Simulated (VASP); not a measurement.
# VN (rocksalt type): single point with PBEsol

Crystal: VN (rocksalt type).

```
V N
1.0
     0.00000    1.99562    1.99562
     1.99562    0.00000    1.99562
     1.99562    1.99562    0.00000
V N
1 1
Direct
  0.00000 0.00000 0.00000
  0.50000 0.50000 0.50000
```

This cell differs from its parent crystal: volume scaled by 0.94.

* Program: VASP 6.6.1
* Task: single point
* Functional: PBEsol
* Potentials or basis: VASP PAW PBE potentials, release 64 (V_sv, N)
* Cutoff: 600 eV
* k mesh: 17 × 17 × 17
* Occupations: fermi-dirac, width 0.1 eV
* Spin: no spin polarisation

```yaml
Pressure: 24.9 GPa
Band_gap_on_the_k_mesh: zero (band 9 reaches 14.05 eV, above the bottom of band 10 at 11.56 eV)
```

Levels at points of the mesh, in eV from the Fermi level:
```tsv
k point	band 7	band 8	band 9	band 10	band 11	band 12
(0.00, 0.00, 0.00)	-2.42	-2.42	-1.79	-1.79	-1.79	-0.56
```

Wall time 17 s on 1 thread of Intel(R) Xeon(R) 6975P-C (Granite Rapids), with other jobs on the host, peak memory 0.17 GiB.

Caveat: the PAW data sets were made with another functional, which shifts forces and pressure a little; the run has no spin polarisation.
